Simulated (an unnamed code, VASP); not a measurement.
B in VASP and in the unnamed code

```
B
1.0
     0.00000    1.77176    1.77176
     1.77176    0.00000    1.77176
     1.77176    1.77176    0.00000
B
1
Cartesian
  0.0000 0.0000 0.0000
```

Alike in both runs: task relaxation of cell and atoms; functional PBE; k mesh 16 × 16 × 16; occupations fermi-dirac, width 0.08 eV; no spin polarisation.

|  | VASP | unnamed code |
| --- | --- | --- |
| version | VASP 6.6.1 | unnamed code |
| potentials or method | VASP PAW PBE potentials, release 64 (B) | PAW with the unnamed code's earlier generated frozen-core files (soft_1), scalar-relativistic |
| plane-wave cutoff (eV) | 500 | 420 |
| valence electrons in the cell | 3 | 3 |

|  | VASP | unnamed code | unnamed code less VASP |
| --- | --- | --- | --- |
| relaxed volume (Å³/atom) | 5.88 | 5.88 | 0.000 |
| relaxed cell length with the largest relative difference (Å) | 2.026 | 2.026 | 0.0000 |

Noted on VASP's run: the volume moved by over 15 %.

Time and hardware:

|  | VASP | unnamed code |
| --- | --- | --- |
| wall time | not given | 3.7 s |
| run on | 1 core | 1 thread |
| processor | Intel Xeon 8259CL | Intel Xeon Platinum 8488C (Sapphire Rapids) |
| launch command | `mpirun -np 1 vasp_std > vasp.out` | `dft run input.yaml --threads 1 --pin off --max-ram 2048MiB --backend cpu --events-out ev --progress --plain --runs-dir out` |

Each time is that of a single run on a host shared with other jobs, which can slow it. The unnamed code's time covers its whole relaxation, of 10 steps. The unnamed code was a development build.
